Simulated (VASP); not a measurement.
Ag2IBr, 4 atoms in the cell. The structure is trigonal, space group R-3m (No. 166). The conventional cell has a = 4.234 Å, b = 4.234 Å, c = 20.461 Å, α = 90.00°, β = 90.00°, γ = 120.00°. Br (site symmetry -3m) has 6 Ag at 2.94 Å within 3.9 Å. I (site symmetry -3m) has 6 Ag at 3.02 Å within 4.0 Å. Ag (site symmetry 3m) has 3 Br at 2.94 Å and 3 I at 3.02 Å within 3.9 Å. 

```yaml
Program: VASP 6.6.1
Task: single point
Functional: PBE
Potentials_or_basis: VASP PAW PBE potentials, release 64 (Br, I, Ag)
Cutoff: 500 eV
k_mesh: 6 × 6 × 6
Occupations: gaussian, width 0.01 eV
Spin: no spin polarisation
Dipole_correction: no
Further_INCAR_settings: ALGO = Normal; EDIFF = 1e-06; NBANDS = 26
```

Potentials or basis: VASP PAW PBE potentials, release 64 (Br, I, Ag).

Launch:

```console
$ cat potpaw_PBE.64/Br/POTCAR potpaw_PBE.64/I/POTCAR potpaw_PBE.64/Ag/POTCAR > POTCAR
$ mpirun -np 1 vasp_std > vasp.out
```

Hardware: 1 thread of Intel(R) Xeon(R) Processor (Emerald Rapids), on a shared host.

Estimate the wall time of this run.

Run time: 4.6 min on 1 thread of Intel(R) Xeon(R) Processor (Emerald Rapids), on a shared host, peak memory 0.42 GiB. Counts: scf iterations 13, k points 32.
